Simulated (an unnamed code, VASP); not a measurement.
AlN: VASP beside the unnamed code

```
CELL_PARAMETERS angstrom
3.11358 0.00000 0.00000
-1.55679 2.69644 0.00000
0.00000 0.00000 4.98313
ATOMIC_POSITIONS crystal
Al 0.33333 0.66667 0.96460
Al 0.66667 0.33333 0.46460
N 0.33333 0.66667 0.41740
N 0.66667 0.33333 0.91740
```

Change from the starting cell: polar distortion scaled by 0.40.

Alike in both runs: task single point; functional LDA; k mesh 9 × 9 × 6; no spin polarisation.

```csv
,VASP,unnamed code
version,VASP 6.6.1,unnamed code
potentials or method,"VASP PAW LDA potentials, release 64 (Al, N), cutoff 520 eV","scalar-relativistic, plane waves, PAW"
occupations,"gaussian, width 0.01 eV",fixed
valence electrons in the cell,16,16
```

The unnamed code gave:

| Quantity | Value |
| --- | --- |
| gap on the k mesh at the Fermi level (eV) | 3.08 |
| least direct gap on the mesh (eV) | 3.08 |
| pressure (GPa) | 0.8 |
| traceless stress, the component that is largest in VASP (GPa) | -15.60 |
| rms of the force components (eV/Å) | 0.671 |

Estimate VASP's values.

gap on the k mesh at the Fermi level (eV): 3.09; least direct gap on the mesh (eV): 3.09; pressure (GPa): 1.5; traceless stress, the component that is largest in VASP (GPa): -16.31; rms of the force components (eV/Å): 0.684.

LDA's correlation is that of Perdew and Zunger in VASP and of Perdew and Wang (1992) in the unnamed code. Atom by atom the forces differ by 0.013 eV/Å (rms over components).

How long it took:

|  | VASP | unnamed code |
| --- | --- | --- |
| wall time | not given | 1.4 s |
| run on | 1 core | 4 threads |
| processor | Intel Xeon Platinum 8488C (Sapphire Rapids) | Intel Xeon Platinum 8488C (Sapphire Rapids) |
| launch command | `mpirun -np 1 vasp_std > vasp.out` | `dft run input.yaml --threads 4 --pin off --max-ram 10240MiB --backend cpu --events-out ev --progress --plain --runs-dir out` |

Each time is that of a single run on a shared host, so it is rough. A run may also have computed things that aren't shown. The unnamed code was a development build.
